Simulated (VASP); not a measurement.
# PtS2 in VASP: further runs

The runs below take PtS2 through single point, with PBE+D3(BJ).

Program: VASP 6.6.1. These are calculated values, not measurements. Logs are shortened: lines on timing, memory, paths and dates and some standing lists are left out, and cuts for length are marked.

## 1. The cell of the first run

The cell holds a slab with vacuum, 3 atoms: a = 3.636 Å, b = 3.636 Å, c = 30.825 Å, α = 90.00°, β = 90.00°, γ = 120.00°.

## 2. Single point, PBE+D3(BJ)

INCAR

```
SYSTEM = PtS2
  PREC = Accurate
  ENCUT = 520
  EDIFF = 1E-6
  ISMEAR = 0
  SIGMA = 0.02
  LREAL = .FALSE.
  LASPH = .TRUE.
  NELM = 60
  ALGO = Normal
  ISIF = 2
  LWAVE = .FALSE.
  LCHARG = .FALSE.
  LDIPOL = .TRUE.
  IDIPOL = 3
  DIPOL = 0.5 0.5 0.500
  GGA = PE
  IVDW = 12
  NBANDS = 18
```

KPOINTS

```
Automatic mesh
0
G
  9 9 1
  0 0 0
```

POSCAR

```
PtS2
1.0
    3.6360000000      0.0000000000      0.0000000000
   -1.8180000000      3.1488683682      0.0000000000
    0.0000000000      0.0000000000     30.8254864268
S Pt
2 1
Direct
    0.6666666667      0.3333333333      0.4604061398
    0.3333333333      0.6666666667      0.5395938602
    0.0000000000      0.0000000000      0.5000000000
```

Potentials or basis: VASP PAW PBE potentials, release 64 (S, Pt).

Run with:

```
$ cat potpaw_PBE.64/S/POTCAR potpaw_PBE.64/Pt/POTCAR > POTCAR
$ mpirun -np 1 vasp_std > vasp.out
```

OUTCAR:

```text
SYSTEM = PtS2
   PREC = Accurate
   ENCUT = 520
   EDIFF = 1E-6
   ISMEAR = 0
   LREAL = .FALSE.
   LASPH = .TRUE.
   NELM = 60
   ISIF = 2
   GGA = PE
   IVDW = 12
 IVDW          = 12

 ion  position               nearest neighbor table
   1  0.667  0.333  0.460-   3 2.43   3 2.43   3 2.43
   2  0.333  0.667  0.540-   3 2.43   3 2.43   3 2.43
   3  0.000  0.000  0.500-   1 2.43   2 2.43   1 2.43   2 2.43   1 2.43   2 2.43

  LATTYP: Found a hexagonal cell.
 ALAT       =     3.6360000000
 C/A-ratio  =     8.4778565530

  Lattice vectors:

 A1 = (   3.6360000000,   0.0000000000,   0.0000000000)
 A2 = (  -1.8180000000,   3.1488683682,   0.0000000000)
 A3 = (   0.0000000000,   0.0000000000,  30.8254864268)

Analysis of symmetry for initial positions (statically):
=====================================================================
 Subroutine PRICEL returns:
 Original cell was already a primitive cell.

 Routine SETGRP: Setting up the symmetry group for a
 hexagonal supercell.

 Subroutine GETGRP returns: Found 12 space group operations
 (whereof 12 operations were pure point group operations)
 out of a pool of 24 trial point group operations.

The static configuration has the point symmetry D_3d.

Analysis of symmetry for dynamics (positions and initial velocities):
=====================================================================
 Subroutine PRICEL returns:
 Original cell was already a primitive cell.

 Routine SETGRP: Setting up the symmetry group for a
 hexagonal supercell.

 Subroutine GETGRP returns: Found 12 space group operations
 (whereof 12 operations were pure point group operations)
 out of a pool of 24 trial point group operations.

The dynamic configuration has the point symmetry D_3d.

 Subroutine INISYM returns: Found 12 space group operations
 (whereof 12 operations are pure point group operations),
 and found     1 'primitive' translations

----------------------------------------------------------------------------------------

                                     Primitive cell

  volume of cell :     352.9298

  direct lattice vectors                    reciprocal lattice vectors
     3.636000000  0.000000000  0.000000000     0.275027503  0.158787203  0.000000000
    -1.818000000  3.148868368  0.000000000     0.000000000  0.317574405  0.000000000
     0.000000000  0.000000000 30.825486427     0.000000000  0.000000000  0.032440688

  length of vectors
     3.636000000  3.636000000 30.825486427     0.317574405  0.317574405  0.032440688

  position of ions in fractional coordinates (direct lattice)
     0.666666667  0.333333333  0.460406140
     0.333333333  0.666666667  0.539593860
     0.000000000  0.000000000  0.500000000

  ion indices of the primitive-cell ions
   primitive index   ion index
                 1           1
                 2           2
                 3           3

----------------------------------------------------------------------------------------

 KPOINTS: Automatic mesh

Automatic generation of k-mesh.
 Grid dimensions read from file:
 generate k-points for:    9    9    1

 Generating k-lattice:

  Cartesian coordinates                     Fractional coordinates (reciprocal lattice)
     0.030558611  0.017643023  0.000000000     0.111111111 -0.000000000  0.000000000
     0.000000000  0.035286045  0.000000000     0.000000000  0.111111111  0.000000000
     0.000000000  0.000000000  0.032440688     0.000000000  0.000000000  1.000000000

  Length of vectors
     0.035286045  0.035286045  0.032440688

  Shift w.r.t. Gamma in fractional coordinates (k-lattice)
     0.000000000  0.000000000  0.000000000

 Subroutine IBZKPT returns following result:
 ===========================================

 Found     12 irreducible k-points:

 Following reciprocal coordinates:
            Coordinates               Weight
  0.000000  0.000000  0.000000      1.000000
  0.111111  0.000000  0.000000      6.000000
  0.222222  0.000000  0.000000      6.000000
  0.333333  0.000000  0.000000      6.000000
  0.444444  0.000000  0.000000      6.000000
  0.111111  0.111111  0.000000      6.000000
  0.222222  0.111111  0.000000     12.000000
  0.333333  0.111111  0.000000     12.000000
  0.444444  0.111111  0.000000      6.000000
  0.222222  0.222222  0.000000      6.000000
  0.333333  0.222222  0.000000     12.000000
  0.333333  0.333333  0.000000      2.000000
   k-points           NKPTS =     12   k-points in BZ     NKDIM =     12   number of bands    NBANDS=     18
   number of dos      NEDOS =    301   number of ions     NIONS =      3
   total plane-waves  NPLWV = 188160
   dimension x,y,z NGX =    28 NGY =   28 NGZ =  240
   dimension x,y,z NGXF=    56 NGYF=   56 NGZF=  480
   ions per type =               2   1
   NGX,Y,Z   is equivalent  to a cutoff of  12.80, 12.80, 12.94 a.u.
   NGXF,Y,Z  is equivalent  to a cutoff of  25.60, 25.60, 25.89 a.u.
 SYSTEM =  PtS2
   PREC   = accura    normal or accurate (medium, high low for compatibility)
   ISTART =      0    job   : 0-new  1-cont  2-samecut
   ICHARG =      2    charge: 1-file 2-atom 10-const
   ISPIN  =      1    spin polarized calculation?
   LNONCOLLINEAR =      F non collinear calculations
   LSORBIT =      F    spin-orbit coupling
   LASPH  =      T    aspherical Exc in radial PAW
   ENCUT  =  520.0 eV  38.22 Ry    6.18 a.u.   6.76  6.76 57.31*2*pi/ulx,y,z
   NELM   =     60;   NELMIN=  2; NELMDL= -5     # of ELM steps
   EDIFF  = 0.1E-05   stopping-criterion for ELM
   LREAL  =      F    real-space projection
   EDIFFG = 0.1E-04   stopping-criterion for IOM
   NSW    =      0    number of steps for IOM
   IBRION =     -1    ionic relax: 0-MD 1-quasi-New 2-CG
   NFREE  =      0    steps in history (QN), initial steepest desc. (CG)
   ISIF   =      2    stress and relaxation
   ISYM   =      2    0-nonsym 1-usesym 2-fastsym
   POTIM  = 0.5000    time-step for ionic-motion
   TEBEG  =    0.0;   TEEND  =   0.0 temperature during run
   PSTRESS=    0.0 pullay stress
   NELECT =      22.0000    total number of electrons
   NUPDOWN=      -1.0000    fix difference up-down
   EMIN   =  10.00;   EMAX   =-10.00  energy-range for DOS
   EFERMI =   0.00;   METHOD = LEGACY
   ISMEAR =     0;   SIGMA  =   0.02  broadening in eV -4-tet -1-fermi 0-gaus
   EFERMI_NEDOS =   21; number of points for ismear=-14 and -15
   IALGO  =     38    algorithm
   IMIX   =      4    mixing-type and parameters
     AMIX     =   0.40;   BMIX     =  1.00
     AMIX_MAG =   1.60;   BMIX_MAG =  1.00
  volume/ion in A,a.u.               =     117.64       793.90
  Fermi-wavevector in a.u.,A,eV,Ry     =   0.649112  1.226644  5.732765  0.421346
  Thomas-Fermi vector in A             =   1.717963
   LORBIT       =      0    0 simple, 1 ext, 2 COOP (PROOUT), +10 PAW based schemes
   GGA     = PE    functional components
   LHFCALC =     F    Hartree Fock is set to
   AEXX    =    0.0000 exact exchange contribution
   IVDW    =    12    specifies the selected vdW correction
   LEPSILON=     F    determine dielectric tensor
   LRPA    =     F    only Hartree local field effects (RPA)
 non-spin polarized calculation
 Gauss-broadening in eV      SIGMA  =   0.02
  energy-cutoff  :      520.00
  volume of cell :      352.93
 maximum number of plane-waves:      9526
 NGX is ok and might be reduce to    28

 number of electron      21.9999999 magnetization

 dipolmoment           0.000000      0.000000     -0.000000 electrons x Angstroem

 Free energy of the ion-electron system (eV)
  ---------------------------------------------------
  ext. energy  EPLUGINS =         0.00000000
  ---------------------------------------------------
  free energy    TOTEN  =       -15.42467533 eV

  energy without entropy =      -15.42467533  energy(sigma->0) =      -15.42467533

 E-fermi :  -4.3926     XC(G=0):  -2.1287

 val. band max:       -4.5280759437   @ k =   0.1111   0.0000   0.0000
 cond. band min:      -2.7778003291   @ k =   0.2222   0.0000   0.0000
 fundamental gap:      1.7502756146
 Fermi energy:        -4.3926174350

 k-point     1 :       0.0000    0.0000    0.0000
  band No.  band energies     occupation
      1     -18.2060      2.00000
      2     -16.0900      2.00000
      3      -9.8081      2.00000
      4      -9.8081      2.00000
      5      -9.3686      2.00000
      6      -7.1736      2.00000
[... 10 lines left out ...]
     17       1.8195      0.00000
     18       2.1217      0.00000

 k-point     2 :       0.1111    0.0000    0.0000
  band No.  band energies     occupation
      1     -18.0663      2.00000
      2     -16.1262      2.00000
      3      -9.7761      2.00000
      4      -9.7173      2.00000
      5      -9.2440      2.00000
      6      -7.4058      2.00000
[... 10 lines left out ...]
     17       2.1813      0.00000
     18       2.3310      0.00000

 k-point     3 :       0.2222    0.0000    0.0000
  band No.  band energies     occupation
      1     -17.6799      2.00000
      2     -16.2191      2.00000
      3      -9.6616      2.00000
      4      -9.4941      2.00000
      5      -8.9538      2.00000
      6      -8.1002      2.00000
[... 10 lines left out ...]
     17       2.6009      0.00000
     18       2.8286      0.00000

 k-point     4 :       0.3333    0.0000    0.0000
  band No.  band energies     occupation
      1     -17.1618      2.00000
      2     -16.3272      2.00000
      3      -9.8173      2.00000
      4      -9.2881      2.00000
      5      -8.9358      2.00000
      6      -8.1482      2.00000
[... 123 lines left out ...]
      4      -9.3212      2.00000
      5      -8.8633      2.00000
      6      -8.0824      2.00000
[... 10 lines left out ...]
     17       4.1019      0.00000
     18       4.1880      0.00000

 k-point    11 :       0.3333    0.2222    0.0000
  band No.  band energies     occupation
      1     -16.5703      2.00000
      2     -16.4292      2.00000
      3      -9.9739      2.00000
      4      -9.3161      2.00000
      5      -8.7680      2.00000
      6      -7.8801      2.00000
[... 10 lines left out ...]
     17       4.6557      0.00000
     18       5.1225      0.00000

 k-point    12 :       0.3333    0.3333    0.0000
  band No.  band energies     occupation
      1     -16.4478      2.00000
      2     -16.4478      2.00000
      3      -9.6401      2.00000
      4      -9.3337      2.00000
      5      -9.3337      2.00000
      6      -7.7669      2.00000
[... 10 lines left out ...]
     17       4.8067      0.00000
     18       4.8287      0.00000

------------------------ aborting loop because EDIFF is reached ----------------------------------------

 vacuum level on the upper side and lower side of the slab       (xc-potential included)        -0.006        -0.006

 Edisp (eV)   -0.78569

 E8    (eV) :    -0.3386

  FORCE on cell =-STRESS in cart. coord.  units (eV):
  Direction    XX          YY          ZZ          XY          YZ          ZX
  --------------------------------------------------------------------------------------
  -------------------------------------------------------------------------------------
  Total      -2.81863    -2.81863    -0.95602    -0.00000     0.00000    -0.00000
  in kB     -12.79558   -12.79558    -4.34001    -0.00000     0.00000    -0.00000
  external pressure =       -9.98 kB  Pullay stress =        0.00 kB

 VOLUME and BASIS-vectors are now :
 -----------------------------------------------------------------------------
  energy-cutoff  :      520.00
  volume of cell :      352.93
      direct lattice vectors                 reciprocal lattice vectors
     3.636000000  0.000000000  0.000000000     0.275027503  0.158787203  0.000000000
    -1.818000000  3.148868368  0.000000000     0.000000000  0.317574405  0.000000000
     0.000000000  0.000000000 30.825486427     0.000000000  0.000000000  0.032440688

 POSITION                                       TOTAL-FORCE (eV/Angst)
 -----------------------------------------------------------------------------------
      1.81800      1.04962     14.19224         0.000000     -0.000000      0.394968
     -0.00000      2.09925     16.63324        -0.000000      0.000000     -0.394968
      0.00000      0.00000     15.41274         0.000000      0.000000      0.000000
 -----------------------------------------------------------------------------------
    total drift:                                0.000000      0.000000      0.000000

  FREE ENERGIE OF THE ION-ELECTRON SYSTEM (eV)
  ---------------------------------------------------
  free  energy   TOTEN  =       -16.2103640448 eV

  energy  without entropy=      -16.2103640448  energy(sigma->0) =      -16.21036404

 vacuum level on the upper side and lower side of the slab         1.890         1.890
```

Run time: 77 s. Hardware: 1 thread of Intel Xeon Platinum 8559C (Emerald Rapids), shared host; peak memory 0.48 GiB.

What came out:

- Free energy: -16.2104 eV
- Largest force: 0.395 eV/Å
- Band gap on the k mesh: 1.75 eV (least direct gap 1.78 eV)
- Dispersion energy per atom: -0.262 eV

Forces in eV/Å, atoms in the order of the input:
```
S    0.000  0.000  0.395
S    0.000  0.000 -0.395
Pt   0.000  0.000  0.000
```

Levels at points of the mesh, in eV from the valence-band top:
```tsv
k point	band 7	band 8	band 9	band 10	band 11	band 12	band 13	band 14	band 15	band 16
(0.00, 0.00, 0.00)	-2.65	-0.68	-0.51	-0.26	-0.26	3.11	3.11	5.37	5.90	6.23
```

Caveat: spin-orbit coupling is left out, which moves the levels of the heavy elements.

## 3. Single point, PBE+D3(BJ)

INCAR

```
SYSTEM = PtS2
ALGO = Normal
DIPOL = 0.5 0.5 0.500
EDIFF = 1E-6
ENCUT = 520
GGA = PE
IDIPOL = 3
ISIF = 2
ISMEAR = 0
IVDW = 12
LASPH = .True.
LCHARG = .False.
LDIPOL = .True.
LREAL = .False.
LWAVE = .False.
NBANDS = 18
NELM = 60
PREC = Accurate
SIGMA = 0.02
```

KPOINTS

```
k-points
0
Gamma
  9 9 1
  0 0 0
```

POSCAR

```
PtS2
1.0
    3.6360000000      0.0000000000      0.0000000000
   -1.8180000000      3.1488683682      0.0000000000
    0.0000000000      0.0000000000     30.8254864268
S Pt
2 1
Direct
    0.6666666667      0.3333333333      0.4590111902
    0.3333333333      0.6666666667      0.5409888098
    0.0000000000      0.0000000000      0.5000000000
```

Potentials or basis: VASP PAW PBE potentials, release 64 (S, Pt).

Run with:

```
$ cat potpaw_PBE.64/S/POTCAR potpaw_PBE.64/Pt/POTCAR > POTCAR
$ mpirun -np 1 vasp_std > vasp.out
```

It took 69 s on 1 thread of Intel Xeon Platinum 8559C (Emerald Rapids), shared host; peak memory 0.48 GiB.

The run converged. Its results:

```
Free energy                : -16.1558 eV
Largest force              : 0.869 eV/Å
Band gap on the k mesh     : 1.71 eV (least direct gap 1.77 eV)
Dispersion energy per atom : -0.260 eV
```

Forces on the atoms (eV/Å):
```
S    0.000  0.000  0.869
S    0.000  0.000 -0.869
Pt   0.000  0.000  0.000
```

Levels at points of the mesh, in eV from the valence-band top:
```csv
k point,band 8,band 9,band 10,band 11,band 12,band 13,band 14,band 15
"(0.00, 0.00, 0.00)",-0.76,-0.54,-0.20,-0.20,2.98,2.98,5.29,5.93
```

Caveat: spin-orbit coupling is left out, which moves the levels of the heavy elements.
